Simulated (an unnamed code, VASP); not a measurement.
**Two plane-wave programs on Tl2Zn**

```xyz
3
Lattice="0.0000 3.5183 3.5183 3.5183 0.0000 3.5183 3.5183 3.5183 0.0000" Properties=species:S:1:pos:R:3 pbc="T T T"
Zn    3.5183    3.5183    3.5183
Tl    1.7591    1.7591    1.7591
Tl    5.2774    5.2774    5.2774
```

Alike in both runs: functional PBE; k mesh 5 × 5 × 5; occupations gaussian, width 0.2 eV; no spin polarisation.

The unnamed code relaxed the structure, and its values are those at the end. VASP's run is a single point on that final structure, the one shown.

```csv
,VASP,unnamed code
version,VASP 6.6.1,unnamed code
potentials or method,"VASP PAW PBE potentials, release 64 (Zn, Tl_d)","scalar-relativistic, plane waves, PAW"
plane-wave cutoff (eV),500,420
valence electrons in the cell,38,38
```

|  | VASP | unnamed code | unnamed code less VASP |
| --- | --- | --- | --- |
| gap on the k mesh at the Fermi level (eV) | none | none | - |
| pressure (GPa) | -0.2 | -0.2 | +0.02 |

A gap of «none» marks a metal or a gap that the smearing closes. The functional is the same, so the differences come from potentials, cutoffs and numerics.

Neither program's run includes spin-orbit coupling.

Cost of the runs:

- unnamed code: 1.8 s of wall time on 1 thread of an Intel Xeon 6975P-C (Granite Rapids), started by `dft run input.yaml --threads 1 --pin off --max-ram 2560MiB --backend cpu --events-out ev --progress --plain --runs-dir out`.

Each run was timed once on a shared host, so it is rough. The unnamed code's time covers its whole relaxation, of 2 steps. The unnamed code was a development build.
